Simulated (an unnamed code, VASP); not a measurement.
**H4C: VASP beside the unnamed code**

Contents of POSCAR:

```
H4C
1.0
    7.8912360000      0.0000000000      0.0000000000
    0.0000000000      7.8912360000      0.0000000000
    0.0000000000      0.0000000000      7.8912360000
C H
6 24
Direct
    0.5333683000      0.3585581000      0.9475376000
    0.7412371000      0.1070280000      0.3700830000
    0.2371224000      0.9924599000      0.0787690000
    0.9326617000      0.4018377000      0.1406880000
    0.3461534000      0.2385085000      0.6465228000
    0.9002864000      0.7347114000      0.3780442000
    0.5512434000      0.2727976000      0.8407987000
    0.4017865000      0.4002431000      0.9515557000
    0.6159657000      0.4682303000      0.9327984000
    0.5644776000      0.2929614000      1.0649976000
    0.7003610000      0.2244984000      0.4300615000
    0.7391441000      0.0048059000      0.4628938000
    0.8695510000      0.1224096000      0.3214361000
    0.6558923000      0.0763981000      0.2659406000
    0.1281757000      0.9687631000     -0.0026967000
    0.2013646000      0.9719861000      0.2105634000
    0.2794269000      1.1228670000      0.0622796000
    0.3395224000      0.9062236000      0.0449296000
    0.9916354000      0.4206236000      0.2641252000
    0.8130952000      0.3346089000      0.1565534000
    1.0168729000      0.3276278000      0.0602584000
    0.9090431000      0.5244904000      0.0818150000
    0.2333737000      0.1687495000      0.6080262000
    0.3377386000      0.2690548000      0.7809241000
    0.3553245000      0.3552107000      0.5732831000
    0.4581769000      0.1610190000      0.6238580000
    0.8320567000      0.7894595000      0.2712035000
    0.8138320000      0.6576763000      0.4532692000
    0.9518390000      0.8359751000      0.4565016000
    1.0034179000      0.6557347000      0.3312025000
```

File INCAR.step1:

```
ALGO = Normal ; EDIFF = 1E-4
ENCUT = 520 ; GGA = PE
ISMEAR = -1 ; LASPH = T
LCHARG = F ; LREAL = Auto
LWAVE = T ; NELM = 100
PREC = Accurate ; SIGMA = 0.02
```

Contents of INCAR.step2:

```
ALGO = Normal ; EDIFF = 1E-6
EDIFFG = -0.3 ; ENCUT = 520
IBRION = 2 ; ISIF = 2
ISMEAR = -1 ; ISTART = 1
IVDW = 12 ; LASPH = T
LCHARG = F ; LMIXTAU = T
LREAL = Auto ; LWAVE = F
METAGGA = R2SCAN ; NELM = 100
NSW = 35 ; PREC = Accurate
SIGMA = 0.02 ; VDW_A1 = 0.49484001
VDW_A2 = 5.73083694 ; VDW_S6 = 1.0
VDW_S8 = 0.78981345
```

KPOINTS

```
k-points
0
Gamma
  1 1 1
```

Input for the unnamed code:

```yaml
crystal:
  lattice:
    - [7.891236, 0.0, 0.0]
    - [0.0, 7.891236, 0.0]
    - [0.0, 0.0, 7.891236]
  atoms:
    - { symbol: C, position: [0.5333683, 0.3585581, 0.9475376] }
    - { symbol: H, position: [0.5512434, 0.2727976, 0.8407987] }
    - { symbol: H, position: [0.4017865, 0.4002431, 0.9515557] }
    - { symbol: H, position: [0.6159657, 0.4682303, 0.9327984] }
    - { symbol: H, position: [0.5644776, 0.2929614, 1.0649976] }
    - { symbol: C, position: [0.7412371, 0.107028, 0.370083] }
    - { symbol: H, position: [0.700361, 0.2244984, 0.4300615] }
    - { symbol: H, position: [0.7391441, 0.0048059, 0.4628938] }
    - { symbol: H, position: [0.869551, 0.1224096, 0.3214361] }
    - { symbol: H, position: [0.6558923, 0.0763981, 0.2659406] }
    - { symbol: C, position: [0.2371224, 0.9924599, 0.078769] }
    - { symbol: H, position: [0.1281757, 0.9687631, -0.0026967] }
    - { symbol: H, position: [0.2013646, 0.9719861, 0.2105634] }
    - { symbol: H, position: [0.2794269, 1.122867, 0.0622796] }
    - { symbol: H, position: [0.3395224, 0.9062236, 0.0449296] }
    - { symbol: C, position: [0.9326617, 0.4018377, 0.140688] }
    - { symbol: H, position: [0.9916354, 0.4206236, 0.2641252] }
    - { symbol: H, position: [0.8130952, 0.3346089, 0.1565534] }
    - { symbol: H, position: [1.0168729, 0.3276278, 0.0602584] }
    - { symbol: H, position: [0.9090431, 0.5244904, 0.081815] }
    - { symbol: C, position: [0.3461534, 0.2385085, 0.6465228] }
    - { symbol: H, position: [0.2333737, 0.1687495, 0.6080262] }
    - { symbol: H, position: [0.3377386, 0.2690548, 0.7809241] }
    - { symbol: H, position: [0.3553245, 0.3552107, 0.5732831] }
    - { symbol: H, position: [0.4581769, 0.161019, 0.623858] }
    - { symbol: C, position: [0.9002864, 0.7347114, 0.3780442] }
    - { symbol: H, position: [0.8320567, 0.7894595, 0.2712035] }
    - { symbol: H, position: [0.813832, 0.6576763, 0.4532692] }
    - { symbol: H, position: [0.951839, 0.8359751, 0.4565016] }
    - { symbol: H, position: [1.0034179, 0.6557347, 0.3312025] }
basis:
  ecutwfc: 500.0
kpoints:
  mp_grid: { grid: [1, 1, 1] }
hamiltonian:
  xc: r2scan
  dispersion: d3bj
scf:
  occupations: { method: fermi_dirac, width: 0.02 }
  lower_state_search: "off"
relax:
  f_tol: 0.3
  max_steps: 15
  adjacent_minimum: "off"
output:
  write_density: true
  write_potential: true
  elf: true
  volumetric_format: npy
```

Alike in both runs: task relaxation of the atoms; functional r2SCAN; dispersion D3(BJ); k mesh 1 × 1 × 1; occupations fermi-dirac, width 0.02 eV; no spin polarisation.

```csv
,VASP,unnamed code
version,VASP 6.6.1,unnamed code
potentials or method,"VASP PAW PBE potentials, release 64 (C, H)","scalar-relativistic, plane waves, PAW"
plane-wave cutoff (eV),520,500
valence electrons in the cell,48,48
```

```csv
,VASP,unnamed code,unnamed code less VASP
"gap on the k mesh at the Fermi level, each at its own relaxed structure (eV)",7.97,7.97,-0.002
```

VASP's potentials were made for PBE, not for r2SCAN. The unnamed code's warnings: dispersion damping borrowed, xc potential rough in thin density.

Time and hardware:

- unnamed code: 142 s of wall time on 1 thread of an Arm Neoverse V1, started by `dft run input.yaml --threads 1 --pin off --max-ram 3072MiB --backend cpu --events-out ev --progress --plain --runs-dir out`.

Each time is that of a single run on a shared host, so it is rough. The unnamed code's time covers its whole relaxation, of 3 steps. The unnamed code was a development build.
